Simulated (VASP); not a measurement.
A run of VASP 6.6.1:

POSCAR

```
NbAs
1.0
    0.0000000000      2.9260238529      2.9260238529
    2.9260238529      0.0000000000      2.9260238529
    2.9260238529      2.9260238529      0.0000000000
Nb As
1 1
Direct
    0.0000000000      0.0000000000      0.0000000000
    0.2500000000      0.2500000000      0.2500000000
```

Contents of INCAR.step1:

```
SYSTEM = NbAs
PREC     = Accurate       ! precision mode
ENCUT    = 600            ! plane-wave cutoff, eV
ISMEAR   = 0              ! smearing method
SIGMA    = 0.1            ! smearing width, eV
LREAL    = .FALSE.        ! projectors in reciprocal space
LASPH    = .TRUE.         ! aspherical terms in the spheres
NELM     = 60             ! most SCF steps
GGA      = PE             ! functional
ALGO     = Normal         ! electronic algorithm
EDIFF    = 1E-4           ! SCF threshold, eV
LWAVE    = .TRUE.         ! write WAVECAR
LCHARG   = .FALSE.        ! write CHGCAR
```

INCAR.step2

```
SYSTEM = NbAs
PREC     = Accurate       ! precision mode
ENCUT    = 600            ! plane-wave cutoff, eV
EDIFF    = 1E-7           ! SCF threshold, eV
ISMEAR   = 0              ! smearing method
SIGMA    = 0.1            ! smearing width, eV
LREAL    = .FALSE.        ! projectors in reciprocal space
LASPH    = .TRUE.         ! aspherical terms in the spheres
NELM     = 60             ! most SCF steps
ALGO     = Normal         ! electronic algorithm
ISIF     = 3              ! what is computed and relaxed
LWAVE    = .FALSE.        ! write WAVECAR
LCHARG   = .FALSE.        ! write CHGCAR
METAGGA  = R2SCAN         ! meta-GGA
LMIXTAU  = .TRUE.       
IBRION   = 2              ! ionic algorithm
NSW      = 80             ! ionic steps
EDIFFG   = -0.01          ! ionic threshold
ISTART   = 1
```

File KPOINTS:

```
Automatic mesh
0
G
  12 12 12
  0 0 0
```

Potentials or basis: VASP PAW PBE potentials, release 64 (Nb_sv, As).

Command:

```sh
$ cat potpaw_PBE.64/Nb_sv/POTCAR potpaw_PBE.64/As/POTCAR > POTCAR
$ cp INCAR.step1 INCAR
$ mpirun -np 1 vasp_std > vasp.out
$ cp INCAR.step2 INCAR
$ mpirun -np 1 vasp_std > vasp.out
```

Hardware: 1 thread of Intel Xeon 8259CL (shared host).

Problem. Estimate the wall time of this run.

Solution. It took 26 min on 1 thread of Intel Xeon 8259CL, on a shared host, peak memory 0.24 GiB. Counts: k points 72, ion steps 3.
